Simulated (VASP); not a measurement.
# MgTe (F-43m) in VASP: a series of runs

The runs below take MgTe through single point, with PBEsol, r2SCAN, HSE06.

Everything below comes from runs of VASP 6.6.1. Logs are shortened: lines on timing, memory, paths and dates and some standing lists are left out, and cuts for length are marked.

### 1 The cell of the first run

Symmetry: F-43m, No. 216, cubic system. The conventional cell has a = 6.464 Å, b = 6.464 Å, c = 6.464 Å, α = 90.00°, β = 90.00°, γ = 90.00°. Te (site symmetry -43m) has 4 Mg at 2.80 Å within 3.7 Å. Mg (site symmetry -43m) has 4 Te at 2.80 Å within 3.7 Å.

### 2 Single point, PBEsol

Contents of INCAR:

```
ALGO = Normal ; EDIFF = 1E-6
ENCUT = 600 ; GGA = PS
GGA_COMPAT = F ; ISIF = 2
ISMEAR = 0 ; LASPH = T
LCHARG = F ; LREAL = F
LWAVE = F ; NBANDS = 11
NELM = 120 ; PREC = Accurate
SIGMA = 0.01
```

Contents of KPOINTS:

```
k-points
0
Gamma
  8 8 8
```

Contents of POSCAR:

```
MgTe
1.0
    0.0000000000      3.2319988239      3.2319988239
    3.2319988239      0.0000000000      3.2319988239
    3.2319988239      3.2319988239      0.0000000000
Te Mg
1 1
Direct
    0.2500000000      0.2500000000      0.2500000000
    0.0000000000      0.0000000000      0.0000000000
```

Potentials or basis: VASP PAW PBE potentials, release 64 (Te, Mg).

On the command line:

```console
> cat potpaw_PBE.64/Te/POTCAR potpaw_PBE.64/Mg/POTCAR > POTCAR
> mpirun -np 1 vasp_std > vasp.out
```

OUTCAR:

```text
EDIFF = 1E-6
   ENCUT = 600
   GGA = PS
   ISIF = 2
   ISMEAR = 0
   LASPH = T
   LREAL = F
   NELM = 120
   PREC = Accurate

 ion  position               nearest neighbor table
   1  0.250  0.250  0.250-   2 2.80   2 2.80   2 2.80   2 2.80
   2  0.000  0.000  0.000-   1 2.80   1 2.80   1 2.80   1 2.80

  LATTYP: Found a face centered cubic cell.
 ALAT       =     6.4639976478

  Lattice vectors:

 A1 = (   0.0000000000,   3.2319988239,   3.2319988239)
 A2 = (   3.2319988239,   0.0000000000,   3.2319988239)
 A3 = (   3.2319988239,   3.2319988239,   0.0000000000)

Analysis of symmetry for initial positions (statically):
=====================================================================
 Subroutine PRICEL returns:
 Original cell was already a primitive cell.

 Routine SETGRP: Setting up the symmetry group for a
 face centered cubic supercell.

 Subroutine GETGRP returns: Found 24 space group operations
 (whereof 24 operations were pure point group operations)
 out of a pool of 48 trial point group operations.

The static configuration has the point symmetry T_d .

Analysis of symmetry for dynamics (positions and initial velocities):
=====================================================================
 Subroutine PRICEL returns:
 Original cell was already a primitive cell.

 Routine SETGRP: Setting up the symmetry group for a
 face centered cubic supercell.

 Subroutine GETGRP returns: Found 24 space group operations
 (whereof 24 operations were pure point group operations)
 out of a pool of 48 trial point group operations.

The dynamic configuration has the point symmetry T_d .

 Subroutine INISYM returns: Found 24 space group operations
 (whereof 24 operations are pure point group operations),
 and found     1 'primitive' translations

----------------------------------------------------------------------------------------

                                     Primitive cell

  volume of cell :      67.5217

  direct lattice vectors                    reciprocal lattice vectors
     0.000000000  3.231998824  3.231998824    -0.154703027  0.154703027  0.154703027
     3.231998824  0.000000000  3.231998824     0.154703027 -0.154703027  0.154703027
     3.231998824  3.231998824  0.000000000     0.154703027  0.154703027 -0.154703027

  length of vectors
     4.570736570  4.570736570  4.570736570     0.267953502  0.267953502  0.267953502

  position of ions in fractional coordinates (direct lattice)
     0.250000000  0.250000000  0.250000000
     0.000000000  0.000000000  0.000000000
[... 80 lines left out ...]
   NSW    =      0    number of steps for IOM
   IBRION =     -1    ionic relax: 0-MD 1-quasi-New 2-CG
   NFREE  =      0    steps in history (QN), initial steepest desc. (CG)
   ISIF   =      2    stress and relaxation
   ISYM   =      2    0-nonsym 1-usesym 2-fastsym
   POTIM  = 0.5000    time-step for ionic-motion
   TEBEG  =    0.0;   TEEND  =   0.0 temperature during run
   PSTRESS=    0.0 pullay stress
   NELECT =       8.0000    total number of electrons
   NUPDOWN=      -1.0000    fix difference up-down
   EMIN   =  10.00;   EMAX   =-10.00  energy-range for DOS
   EFERMI =   0.00;   METHOD = LEGACY
   ISMEAR =     0;   SIGMA  =   0.01  broadening in eV -4-tet -1-fermi 0-gaus
   EFERMI_NEDOS =   21; number of points for ismear=-14 and -15
   IALGO  =     38    algorithm
   IMIX   =      4    mixing-type and parameters
     AMIX     =   0.40;   BMIX     =  1.00
     AMIX_MAG =   1.60;   BMIX_MAG =  1.00
  volume/ion in A,a.u.               =      33.76       227.83
  Fermi-wavevector in a.u.,A,eV,Ry     =   0.804063  1.519460  8.796411  0.646518
  Thomas-Fermi vector in A             =   1.912049
   LORBIT       =      0    0 simple, 1 ext, 2 COOP (PROOUT), +10 PAW based schemes
   GGA     = PS    functional components
   LHFCALC =     F    Hartree Fock is set to
   AEXX    =    0.0000 exact exchange contribution
   IVDW    =     0    specifies the selected vdW correction
   LEPSILON=     F    determine dielectric tensor
   LRPA    =     F    only Hartree local field effects (RPA)
 non-spin polarized calculation
 Gauss-broadening in eV      SIGMA  =   0.01
  energy-cutoff  :      600.00
  volume of cell :       67.52
 maximum number of plane-waves:      2272
 NGX is ok and might be reduce to    40
   NGX = 19   NGY = 19   NGZ = 19

 number of electron       8.0000000 magnetization

 Free energy of the ion-electron system (eV)
  ---------------------------------------------------
  ext. energy  EPLUGINS =         0.00000000
  ---------------------------------------------------
  free energy    TOTEN  =        -6.89221518 eV

  energy without entropy =       -6.89221518  energy(sigma->0) =       -6.89221518

 E-fermi :   1.8195     XC(G=0):  -8.0004

 val. band max:        1.7765414755   @ k =   0.0000   0.0000   0.0000
 cond. band min:       4.0754639804   @ k =   0.0000   0.0000   0.0000
 fundamental gap:      2.2989225048
 Fermi energy:         1.8195135939

 k-point     1 :       0.0000    0.0000    0.0000
  band No.  band energies     occupation
      1      -8.4348      2.00000
      2       1.7765      2.00000
      3       1.7765      2.00000
      4       1.7765      2.00000
      5       4.0755      0.00000
      6       7.1917      0.00000
      7       7.1917      0.00000
      8       7.1917      0.00000
      9      10.3313      0.00000
     10      10.3313      0.00000
     11      10.3756      0.00000
[... 309 lines left out ...]
 k-point    24 :      -0.3750    0.2500    0.1250
  band No.  band energies     occupation
      1      -7.7473      2.00000
      2      -1.1917      2.00000
      3       0.2985      2.00000
      4       0.9956      2.00000
      5       6.0332      0.00000
      6       6.5524      0.00000
      7       8.4038      0.00000
      8       8.9072      0.00000
      9       9.9989      0.00000
     10      11.7078      0.00000
     11      12.6971      0.00000

 [... further k-points ...]
[... 5 lines left out ...]
  --------------------------------------------------------------------------------------
  -------------------------------------------------------------------------------------
  Total       -0.1602469     -0.1602469     -0.1602469      0.0000000      0.0000000      0.0000000
  in kB       -3.8023901     -3.8023901     -3.8023901      0.0000000      0.0000000      0.0000000
  external PRESSURE =      -3.8023901 kB  Pullay stress =       0.0000000 kB

 VOLUME and BASIS-vectors are now :
 -----------------------------------------------------------------------------
  energy-cutoff  :      600.00
  volume of cell :       67.52
      direct lattice vectors                 reciprocal lattice vectors
     0.000000000  3.231998824  3.231998824    -0.154703027  0.154703027  0.154703027
     3.231998824  0.000000000  3.231998824     0.154703027 -0.154703027  0.154703027
     3.231998824  3.231998824  0.000000000     0.154703027  0.154703027 -0.154703027

 POSITION                                       TOTAL-FORCE (eV/Angst)
 -----------------------------------------------------------------------------------
      1.61600      1.61600      1.61600         0.000000      0.000000     -0.000000
      0.00000      0.00000      0.00000        -0.000000      0.000000      0.000000
 -----------------------------------------------------------------------------------
    total drift:                                0.000000      0.000000      0.000000

  FREE ENERGIE OF THE ION-ELECTRON SYSTEM (eV)
  ---------------------------------------------------
  free  energy   TOTEN  =        -6.8922151808 eV

  energy  without entropy=       -6.8922151808  energy(sigma->0) =       -6.89221518
```

stdout:

```text
POSCAR found type information on POSCAR TeMg
 POSCAR found :  2 types and       2 ions
 scaLAPACK will be used
 -----------------------------------------------------------------------------
|                                                                             |
|                                                                             |
|     You enforced a specific xc type in the INCAR file but a different       |
|     I HOPE YOU KNOW WHAT YOU ARE DOING!                                     |
|                                                                             |
 -----------------------------------------------------------------------------

 LDA part: xc-table for (Slater+PW92), standard interpolation
 POSCAR, INCAR and KPOINTS ok, starting setup
 FFT: planning ... GRIDC
 FFT: planning ... GRID_SOFT
 FFT: planning ... GRID
 WAVECAR not read
 entering main loop
```

Run time: 11 s. Hardware: 1 thread of Intel Xeon 6975P-C (Granite Rapids), shared host; peak memory 0.24 GiB.

Results:

```
Free energy            : -6.8922 eV
Pressure               : -0.4 GPa
Band gap on the k mesh : 2.30 eV, direct
```

Caveat: the PAW data sets were made with another functional, which shifts forces and pressure a little; spin-orbit coupling is left out, which moves the levels of the heavy elements.

[end of part 1 of 2]
